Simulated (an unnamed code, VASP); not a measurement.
# TiAl3 in VASP and in the unnamed code

```
Ti Al
1.0
     0.00000   -3.94834    0.00000
     0.00000    0.00000   -3.94834
    16.34503    0.00000    0.00000
Ti Al
3 9
Direct
  0.00000 0.00000 0.18116
  0.00000 0.00000 0.42272
  0.00000 0.00000 0.66428
  0.50000 0.00000 0.06038
  0.50000 0.00000 0.30194
  0.50000 0.00000 0.54350
  0.00000 0.50000 0.06038
  0.00000 0.50000 0.30194
  0.00000 0.50000 0.54350
  0.50000 0.50000 0.66428
  0.50000 0.50000 0.18116
  0.50000 0.50000 0.42272
```

Alike in both runs: task single point; functional PBEsol; k mesh 12 × 12 × 4; occupations gaussian, width 0.15 eV; no spin polarisation.

|  | VASP | unnamed code |
| --- | --- | --- |
| version | VASP 6.6.1 | unnamed code |
| potentials or method | VASP PAW PBE potentials, release 64 (Ti_sv, Al) | scalar-relativistic, plane waves, PAW |
| plane-wave cutoff (eV) | 500 | 420 |
| valence electrons in the cell | 63 | 63 |

```csv
,VASP,unnamed code,unnamed code less VASP
gap on the k mesh at the Fermi level (eV),none,none,-
pressure (GPa),-1.6,-1.7,-0.08
"traceless stress, the component that is largest in VASP (GPa)",1.94,1.95,+0.013
rms of the force components (eV/Å),0.255,0.256,+0.0006
```

VASP's potentials were made for PBE, not for PBEsol. Atom by atom the forces differ by 0.002 eV/Å (rms over components). A gap of «none» marks a metal or a gap that the smearing closes.

How long it took:

- unnamed code: 50 s of wall time on 2 threads of an Arm Neoverse V1, started by `dft run input.yaml --threads 2 --pin off --max-ram 5120MiB --backend cpu --events-out ev --progress --plain --runs-dir out`.

Each run was timed once on a shared host, so it is rough. A run may also have computed things that aren't shown. The unnamed code was a development build. These times show the scale of the cost.
